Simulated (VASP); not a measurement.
# ZrC (Fm-3m) in VASP: further runs

ZrC is run at these levels: LDA; tasks: single point, relaxation of cell and atoms.

All numbers are computed with VASP 6.6.1; they aren't measurements. Logs are shortened: lines on timing, memory, paths and dates and some standing lists are left out, and cuts for length are marked.

**1. The cell of the first run**

Symmetry: Fm-3m, No. 225, cubic system. The conventional cell has a = 4.642 Å, b = 4.642 Å, c = 4.642 Å, α = 90.00°, β = 90.00°, γ = 90.00°. Zr (site symmetry m-3m) has 6 C at 2.32 Å within 3.1 Å. C (site symmetry m-3m) has 6 Zr at 2.32 Å within 3.1 Å.

**2. Single point, LDA**

Input file INCAR:

```
SYSTEM = ZrC
  PREC = Accurate
  ENCUT = 600
  EDIFF = 1E-6
  ISMEAR = 0
  SIGMA = 0.1
  LREAL = .False.
  LASPH = .True.
  NELM = 120
  ALGO = Normal
  ISIF = 2
  LWAVE = .False.
  LCHARG = .False.
  NBANDS = 15
  GGA_COMPAT = .False.
```

Input file KPOINTS:

```
Automatic mesh
0
Gamma
  16 16 16
  0 0 0
```

Input file POSCAR:

```
ZrC
1.0
    0.0000000000      2.3210065301      2.3210065301
    2.3210065301      0.0000000000      2.3210065301
    2.3210065301      2.3210065301      0.0000000000
Zr C
1 1
Direct
    0.0000000000      0.0000000000      0.0000000000
    0.5000000000      0.5000000000      0.5000000000
```

Potentials or basis: VASP PAW LDA potentials, release 64 (Zr_sv, C).

Command:

```sh
$ cat potpaw_LDA.64/Zr_sv/POTCAR potpaw_LDA.64/C/POTCAR > POTCAR
$ mpirun -np 1 vasp_std > vasp.out
```

OUTCAR:

```text
SYSTEM = ZrC
   PREC = Accurate
   ENCUT = 600
   EDIFF = 1E-6
   ISMEAR = 0
   LREAL = .False.
   LASPH = .True.
   NELM = 120
   ISIF = 2

 ion  position               nearest neighbor table
   1  0.000  0.000  0.000-   2 2.32   2 2.32   2 2.32   2 2.32   2 2.32   2 2.32
   2  0.500  0.500  0.500-   1 2.32   1 2.32   1 2.32   1 2.32   1 2.32   1 2.32

  LATTYP: Found a face centered cubic cell.
 ALAT       =     4.6420130602

  Lattice vectors:

 A1 = (   0.0000000000,   2.3210065301,   2.3210065301)
 A2 = (   2.3210065301,   0.0000000000,   2.3210065301)
 A3 = (   2.3210065301,   2.3210065301,   0.0000000000)

Analysis of symmetry for initial positions (statically):
=====================================================================
 Subroutine PRICEL returns:
 Original cell was already a primitive cell.

 Routine SETGRP: Setting up the symmetry group for a
 face centered cubic supercell.

 Subroutine GETGRP returns: Found 48 space group operations
 (whereof 48 operations were pure point group operations)
 out of a pool of 48 trial point group operations.

The static configuration has the point symmetry O_h .

Analysis of symmetry for dynamics (positions and initial velocities):
=====================================================================
 Subroutine PRICEL returns:
 Original cell was already a primitive cell.

 Routine SETGRP: Setting up the symmetry group for a
 face centered cubic supercell.

 Subroutine GETGRP returns: Found 48 space group operations
 (whereof 48 operations were pure point group operations)
 out of a pool of 48 trial point group operations.

The dynamic configuration has the point symmetry O_h .

 Subroutine INISYM returns: Found 48 space group operations
 (whereof 48 operations are pure point group operations),
 and found     1 'primitive' translations

----------------------------------------------------------------------------------------

                                     Primitive cell

  volume of cell :      25.0069

  direct lattice vectors                    reciprocal lattice vectors
     0.000000000  2.321006530  2.321006530    -0.215423780  0.215423780  0.215423780
     2.321006530  0.000000000  2.321006530     0.215423780 -0.215423780  0.215423780
     2.321006530  2.321006530  0.000000000     0.215423780  0.215423780 -0.215423780

  length of vectors
     3.282398913  3.282398913  3.282398913     0.373124932  0.373124932  0.373124932

  position of ions in fractional coordinates (direct lattice)
     0.000000000  0.000000000  0.000000000
     0.500000000  0.500000000  0.500000000

  ion indices of the primitive-cell ions
   primitive index   ion index
                 1           1
                 2           2

----------------------------------------------------------------------------------------

 KPOINTS: Automatic mesh

Automatic generation of k-mesh.
 Grid dimensions read from file:
 generate k-points for:   16   16   16

 Generating k-lattice:

  Cartesian coordinates                     Fractional coordinates (reciprocal lattice)
    -0.013463986  0.013463986  0.013463986     0.062500000  0.000000000  0.000000000
     0.013463986 -0.013463986  0.013463986     0.000000000  0.062500000  0.000000000
     0.013463986  0.013463986 -0.013463986     0.000000000  0.000000000  0.062500000

  Length of vectors
     0.023320308  0.023320308  0.023320308

  Shift w.r.t. Gamma in fractional coordinates (k-lattice)
     0.000000000  0.000000000  0.000000000

 Subroutine IBZKPT returns following result:
 ===========================================

 Found    145 irreducible k-points:

 Following reciprocal coordinates:
            Coordinates               Weight
  0.000000  0.000000  0.000000      1.000000
  0.062500  0.000000  0.000000      8.000000
  0.125000  0.000000  0.000000      8.000000
  0.187500  0.000000  0.000000      8.000000
  0.250000  0.000000  0.000000      8.000000
  0.312500  0.000000  0.000000      8.000000
[... 16 lines left out ...]
 -0.125000  0.062500  0.000000     24.000000
 -0.062500  0.062500  0.000000     12.000000
 [... further k-points ...]
   k-points           NKPTS =    145   k-points in BZ     NKDIM =    145   number of bands    NBANDS=     15
   number of dos      NEDOS =    301   number of ions     NIONS =      2
   total plane-waves  NPLWV =  21952
   dimension x,y,z NGX =    28 NGY =   28 NGZ =   28
   dimension x,y,z NGXF=    56 NGYF=   56 NGZF=   56
   ions per type =               1   1
   NGX,Y,Z   is equivalent  to a cutoff of  14.18, 14.18, 14.18 a.u.
   NGXF,Y,Z  is equivalent  to a cutoff of  28.36, 28.36, 28.36 a.u.
 SYSTEM =  ZrC
   PREC   = accura    normal or accurate (medium, high low for compatibility)
   ISTART =      0    job   : 0-new  1-cont  2-samecut
   ICHARG =      2    charge: 1-file 2-atom 10-const
   ISPIN  =      1    spin polarized calculation?
   LNONCOLLINEAR =      F non collinear calculations
   LSORBIT =      F    spin-orbit coupling
   LASPH  =      T    aspherical Exc in radial PAW
   ENCUT  =  600.0 eV  44.10 Ry    6.64 a.u.   6.56  6.56  6.56*2*pi/ulx,y,z
   NELM   =    120;   NELMIN=  2; NELMDL= -5     # of ELM steps
   EDIFF  = 0.1E-05   stopping-criterion for ELM
   LREAL  =      F    real-space projection
   EDIFFG = 0.1E-04   stopping-criterion for IOM
   NSW    =      0    number of steps for IOM
   IBRION =     -1    ionic relax: 0-MD 1-quasi-New 2-CG
   NFREE  =      0    steps in history (QN), initial steepest desc. (CG)
   ISIF   =      2    stress and relaxation
   ISYM   =      2    0-nonsym 1-usesym 2-fastsym
   POTIM  = 0.5000    time-step for ionic-motion
   TEBEG  =    0.0;   TEEND  =   0.0 temperature during run
   PSTRESS=    0.0 pullay stress
   NELECT =      16.0000    total number of electrons
   NUPDOWN=      -1.0000    fix difference up-down
   EMIN   =  10.00;   EMAX   =-10.00  energy-range for DOS
   EFERMI =   0.00;   METHOD = LEGACY
   ISMEAR =     0;   SIGMA  =   0.10  broadening in eV -4-tet -1-fermi 0-gaus
   EFERMI_NEDOS =   21; number of points for ismear=-14 and -15
   IALGO  =     38    algorithm
   IMIX   =      4    mixing-type and parameters
     AMIX     =   0.40;   BMIX     =  1.00
     AMIX_MAG =   1.60;   BMIX_MAG =  1.00
  volume/ion in A,a.u.               =      12.50        84.38
  Fermi-wavevector in a.u.,A,eV,Ry     =   1.410680  2.665798 27.075834  1.990018
  Thomas-Fermi vector in A             =   2.532609
   LORBIT       =      0    0 simple, 1 ext, 2 COOP (PROOUT), +10 PAW based schemes
   GGA     = CA    functional components
   LHFCALC =     F    Hartree Fock is set to
   AEXX    =    0.0000 exact exchange contribution
   IVDW    =     0    specifies the selected vdW correction
   LEPSILON=     F    determine dielectric tensor
   LRPA    =     F    only Hartree local field effects (RPA)
 non-spin polarized calculation
 Gauss-broadening in eV      SIGMA  =   0.10
  energy-cutoff  :      600.00
  volume of cell :       25.01
 maximum number of plane-waves:       869
 NGX is ok and might be reduce to    28
   NGX = 13   NGY = 13   NGZ = 13

 number of electron      16.0000000 magnetization

 Free energy of the ion-electron system (eV)
  ---------------------------------------------------
  ext. energy  EPLUGINS =         0.00000000
  ---------------------------------------------------
  free energy    TOTEN  =       -21.27953456 eV

  energy without entropy =      -21.27792846  energy(sigma->0) =      -21.27873151

 E-fermi :   9.8729     XC(G=0): -12.5418

 val. band max:        9.8512607321   @ k =   0.3750   0.3125   0.0000
 cond. band min:       9.9364081763   @ k =   0.4375   0.4375   0.0000
 fundamental gap:      0.0851474442
 Fermi energy:         9.8728532419

 k-point     1 :       0.0000    0.0000    0.0000
  band No.  band energies     occupation
      1     -37.7755      2.00000
      2     -15.6074      2.00000
      3     -15.6074      2.00000
      4     -15.6074      2.00000
      5      -1.3926      2.00000
      6      10.8385      0.00000
      7      10.8385      0.00000
      8      10.8385      0.00000
      9      10.9358      0.00000
     10      10.9358      0.00000
     11      10.9358      0.00000
     12      12.7932      0.00000
     13      12.7932      0.00000
     14      17.7166      0.00000
     15      20.4164      0.00000

 k-point     2 :       0.0625    0.0000    0.0000
  band No.  band energies     occupation
      1     -37.7708      2.00000
      2     -15.6488      2.00000
      3     -15.6109      2.00000
      4     -15.6109      2.00000
      5      -1.2962      2.00000
      6      10.0540      0.01042
      7      10.2656      0.00000
      8      10.2656      0.00000
      9      11.1683      0.00000
     10      11.1683      0.00000
     11      11.5218      0.00000
     12      13.3273      0.00000
     13      13.3273      0.00000
     14      17.9008      0.00000
     15      20.6757      0.00000

 k-point     3 :       0.1250    0.0000    0.0000
  band No.  band energies     occupation
      1     -37.7575      2.00000
      2     -15.7649      2.00000
      3     -15.6209      2.00000
      4     -15.6209      2.00000
      5      -1.0175      2.00000
      6       9.0921      2.00000
      7       9.4603      2.00000
      8       9.4603      2.00000
      9      11.4676      0.00000
     10      11.4676      0.00000
     11      11.9710      0.00000
     12      14.4042      0.00000
     13      14.4042      0.00000
     14      18.3809      0.00000
     15      21.3929      0.00000

 k-point     4 :       0.1875    0.0000    0.0000
  band No.  band energies     occupation
      1     -37.7375      2.00000
      2     -15.9341      2.00000
      3     -15.6357      2.00000
      4     -15.6357      2.00000
      5      -0.5852      2.00000
      6       8.0840      2.00000
      7       8.6949      2.00000
      8       8.6949      2.00000
      9      11.9106      0.00000
     10      11.9106      0.00000
     11      12.3381      0.00000
     12      15.6429      0.00000
     13      15.6429      0.00000
     14      18.9671      0.00000
     15      22.3771      0.00000
[... 307 lines left out ...]
 k-point    22 :      -0.1875    0.0625    0.0000
  band No.  band energies     occupation
      1     -37.7265      2.00000
      2     -16.0040      2.00000
      3     -15.6812      2.00000
      4     -15.6277      2.00000
      5      -0.3551      2.00000
      6       7.6102      2.00000
      7       8.2406      2.00000
      8       8.6055      2.00000
      9      11.7972      0.00000
     10      12.3262      0.00000
     11      12.8768      0.00000
     12      15.3549      0.00000
     13      16.7926      0.00000
     14      19.2878      0.00000
     15      22.8607      0.00000

 k-point    23 :      -0.1250    0.0625    0.0000
  band No.  band energies     occupation
      1     -37.7477      2.00000
      2     -15.8319      2.00000
      3     -15.6580      2.00000
      4     -15.6150      2.00000
      5      -0.8158      2.00000
      6       8.5655      2.00000
      7       8.9226      2.00000
      8       9.2258      2.00000
      9      11.3518      0.00000
     10      12.0490      0.00000
     11      12.3392      0.00000
     12      14.2390      0.00000
     13      15.5269      0.00000
     14      18.7383      0.00000
     15      21.8943      0.00000

 k-point    24 :      -0.0625    0.0625    0.0000
  band No.  band energies     occupation
      1     -37.7633      2.00000
      2     -15.7058      2.00000
      3     -15.6333      2.00000
      4     -15.6091      2.00000
      5      -1.1407      2.00000
      6       9.4715      2.00000
      7       9.6796      1.99372
      8       9.8084      1.63801
      9      11.0853      0.00000
     10      11.7520      0.00000
     11      11.8413      0.00000
     12      13.4514      0.00000
     13      14.3330      0.00000
     14      18.1970      0.00000
     15      21.0867      0.00000

 [... further k-points ...]
[... 5 lines left out ...]
  --------------------------------------------------------------------------------------
  -------------------------------------------------------------------------------------
  Total        0.0696570      0.0696570      0.0696570     -0.0000000      0.0000000      0.0000000
  in kB        4.4628932      4.4628932      4.4628932     -0.0000000      0.0000000      0.0000000
  external PRESSURE =       4.4628932 kB  Pullay stress =       0.0000000 kB

 VOLUME and BASIS-vectors are now :
 -----------------------------------------------------------------------------
  energy-cutoff  :      600.00
  volume of cell :       25.01
      direct lattice vectors                 reciprocal lattice vectors
     0.000000000  2.321006530  2.321006530    -0.215423780  0.215423780  0.215423780
     2.321006530  0.000000000  2.321006530     0.215423780 -0.215423780  0.215423780
     2.321006530  2.321006530  0.000000000     0.215423780  0.215423780 -0.215423780

 POSITION                                       TOTAL-FORCE (eV/Angst)
 -----------------------------------------------------------------------------------
      0.00000      0.00000      0.00000         0.000000      0.000000      0.000000
      2.32101      2.32101      2.32101        -0.000000      0.000000     -0.000000
 -----------------------------------------------------------------------------------
    total drift:                                0.000000      0.000000      0.000000

  FREE ENERGIE OF THE ION-ELECTRON SYSTEM (eV)
  ---------------------------------------------------
  free  energy   TOTEN  =       -21.2795345607 eV

  energy  without entropy=      -21.2779284623  energy(sigma->0) =      -21.27873151
```

It took 51 s on 1 thread of Intel Xeon 8481C, shared host; peak memory 0.19 GiB.

What came out:

```
Free energy            : -21.2795 eV
Pressure               : 0.4 GPa
Band gap on the k mesh : zero (bands 8 and 9 overlap by 1.33 eV)
```

Levels at points of the mesh, in eV from the Fermi level:
```tsv
k point	band 6	band 7	band 8	band 9	band 10	band 11
(0.00, 0.00, 0.00)	0.97	0.97	0.97	1.06	1.06	1.06
(0.50, 0.00, 0.00)	-5.44	-3.05	-3.05	4.68	4.68	5.54
(0.50, 0.50, 0.00)	-1.94	-1.92	0.13	0.13	4.67	5.92
```

**3. Relaxation of cell and atoms, LDA**

This run uses another cell than the first one, of 12.73 Å³/atom.

Input file INCAR:

```
PREC = Accurate ; ENCUT = 600
EDIFF = 1E-7 ; ISMEAR = 0
SIGMA = 0.1 ; LREAL = False
LASPH = True ; NELM = 120
ALGO = Normal ; ISIF = 3
LWAVE = False ; LCHARG = False
GGA = CA ; IBRION = 2
NSW = 100 ; EDIFFG = -0.002
GGA_COMPAT = False ; NELMIN = 4
```

Input file KPOINTS:

```
Automatic mesh
0
Gamma
  16 16 16
```

Input file POSCAR:

```
ZrC
1.0
    0.0000000000      2.3350000000      2.3350000000
    2.3350000000      0.0000000000      2.3350000000
    2.3350000000      2.3350000000      0.0000000000
Zr C
1 1
Direct
    0.0000000000      0.0000000000      0.0000000000
    0.5000000000      0.5000000000      0.5000000000
```

Potentials or basis: VASP PAW LDA potentials, release 64 (Zr_sv, C).

Command:

```sh
$ cat potpaw_LDA.64/Zr_sv/POTCAR potpaw_LDA.64/C/POTCAR > POTCAR
$ mpirun -np 1 vasp_std > vasp.out
```

Run time: 2.6 min. Hardware: 1 thread of Intel Xeon 8481C, shared host; peak memory 0.2 GiB.

Results (log left out):

```yaml
Free_energy: -21.2801 eV
Relaxed_volume: 12.53 Å³/atom
Relaxed_cell: a = 3.284 Å, b = 3.284 Å, c = 3.284 Å, α = 60.00°, β = 60.00°, γ = 60.00°
Space_group_after_relaxing_to_0.1_Å: Fm-3m (No. 225)
Energy_gained_by_relaxing: 2.5 meV/atom
Ionic_steps: 6
Pressure_after_relaxing: 0.0 GPa
Band_gap_on_the_k_mesh: zero (bands 8 and 9 overlap by 1.33 eV)
```

Step by step:
| step | energy change (eV) | largest force (eV/Å) | pressure (GPa) | volume (Å³) |
| --- | --- | --- | --- | --- |
| 1 | 0.0000 | 0.0000 | -3.86 | 25.46 |
| 2 | 0.0110 | 0.0000 | 7.44 | 24.35 |
| 3 | -0.0050 | 0.0000 | -0.03 | 25.06 |
| 4 | -0.0050 | 0.0000 | 0.04 | 25.05 |
| 5 | -0.0050 | 0.0000 | -0.06 | 25.06 |
| 6 | -0.0050 | 0.0000 | 0.00 | 25.05 |

Final structure:
```
Zr C
1.0
     0.00000    2.32241    2.32241
     2.32241    0.00000    2.32241
     2.32241    2.32241    0.00000
Zr C
1 1
Cartesian
  0.0000 2.3224 2.3224
  2.3224 2.3224 2.3224
```

Levels at points of the mesh, in eV from the Fermi level:
```
           k point  band 6  band 7  band 8  band 9  band 10  band 11
(0.00, 0.00, 0.00)    0.97    0.97    0.97    1.06     1.06     1.06
(0.50, 0.00, 0.00)   -5.43   -3.04   -3.04    4.67     4.67     5.53
(0.50, 0.50, 0.00)   -1.94   -1.91    0.13    0.13     4.66     5.91
```

The gap in the log of VASP goes by the Fermi energy; the results here count the filled bands.